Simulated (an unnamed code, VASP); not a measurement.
CaLu2Pd3C3 in VASP and in the unnamed code

```
Ca Lu Pd C
1.0
     4.57848    0.00000    0.00000
    -2.28924    3.96508    0.00000
     0.00000    0.00000    8.65488
Ca Lu Pd C
1 2 3 3
Direct
  0.00000 0.00000 0.00000
  0.00000 0.00000 0.73348
  0.00000 0.00000 0.26652
  0.33333 0.66667 0.00000
  0.66667 0.33333 0.00000
  0.00000 0.00000 0.50000
  0.28951 0.00000 0.50000
  0.00000 0.28951 0.50000
  0.71049 0.71049 0.50000
```

Alike in both runs: task relaxation of cell and atoms; functional PBE; k mesh 4 × 4 × 2; occupations gaussian, width 0.2 eV; no spin polarisation.

|  | VASP | unnamed code |
| --- | --- | --- |
| version | VASP 6.6.1 | unnamed code |
| potentials or method | VASP PAW PBE potentials, release 64 (Ca_sv, Lu, Pd_sv_GW, C) | scalar-relativistic, plane waves, PAW |
| plane-wave cutoff (eV) | 700 | 420 |
| valence electrons in the cell | 126 | 126 |

The unnamed code gave:

| Property | Result |
| --- | --- |
| gap on the k mesh at the Fermi level, each at its own relaxed structure (eV) | none |
| relaxed volume (Å³/atom) | 22.49 |
| relaxed length of the cell vector where the two differ most in proportion (Å) | 11.306 |

Task: Estimate VASP's values.

Result: gap on the k mesh at the Fermi level, each at its own relaxed structure (eV): none; relaxed volume (Å³/atom): 22.20; relaxed length of the cell vector where the two differ most in proportion (Å): 11.229.

A gap of «none» marks a metal or a gap that the smearing closes.

The k mesh is coarse, so the values compare programs but aren't converged. Spin-orbit coupling is off throughout. Noted on VASP's run: the volume moved by over 15 %.

How long it took:

|  | VASP | unnamed code |
| --- | --- | --- |
| wall time | not given | 5.6 min |
| run on | 1 core | 1 thread |
| processor | Intel Xeon 6975P-C (Granite Rapids) | Intel Xeon at 2.5 GHz (Skylake/Cascade Lake) |
| launch command | `mpirun -np 1 vasp_std > vasp.out` | `dft run input.yaml --threads 1 --pin off --max-ram 2560MiB --backend cpu --events-out ev --progress --plain --runs-dir out` |

Each time is that of a single run on a shared host, so it is rough. The unnamed code's time covers its whole relaxation, of 14 steps. The unnamed code was a development build. These times show the scale of the cost.
